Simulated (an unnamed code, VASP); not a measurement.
## BaTiO3 in VASP and in the unnamed code

```
Ba Ti O
1.0
     4.07237    0.00000    0.00000
     0.00000    4.07237    0.00000
     0.00000    0.00000    4.07237
Ba Ti O
1 1 3
Direct
  0.50000 0.50000 0.50000
  0.00000 0.00000 0.00000
  0.50000 0.00000 0.00000
  0.00000 0.50000 0.00000
  0.00000 0.00000 0.50000
```

Alike in both runs: task single point; functional r2SCAN; k mesh 8 × 8 × 8; occupations gaussian, width 0.02 eV; no spin polarisation.

```csv
,VASP,unnamed code
version,VASP 6.6.1,unnamed code
potentials or method,"VASP PAW PBE potentials, release 64 (Ba_sv, Ti_sv, O)","scalar-relativistic, plane waves, PAW"
plane-wave cutoff (eV),520,500
valence electrons in the cell,40,40
```

|  | VASP | unnamed code | unnamed code less VASP |
| --- | --- | --- | --- |
| gap on the k mesh at the Fermi level (eV) | 2.01 | 2.03 | +0.016 |
| least direct gap on the mesh (eV) | 2.21 | 2.19 | -0.020 |
| pressure (GPa) | -7.7 | -9.2 | -1.59 |

VASP's potentials were made for PBE, not for r2SCAN.

Spin-orbit coupling is off throughout.

Run times:

|  | VASP | unnamed code |
| --- | --- | --- |
| wall time | not given | 4.1 s |
| run on | 1 core | 1 thread |
| processor | Intel Xeon Platinum 8488C (Sapphire Rapids) | Intel Xeon 6975P-C (Granite Rapids) |
| launch command | `mpirun -np 1 vasp_std > vasp.out` | `dft run input.yaml --threads 1 --pin off --max-ram 2560MiB --backend cpu --events-out ev --progress --plain --runs-dir out` |

Each time is that of a single run on a shared host, so it is rough. A run may also have computed things that aren't shown. The unnamed code was a development build.
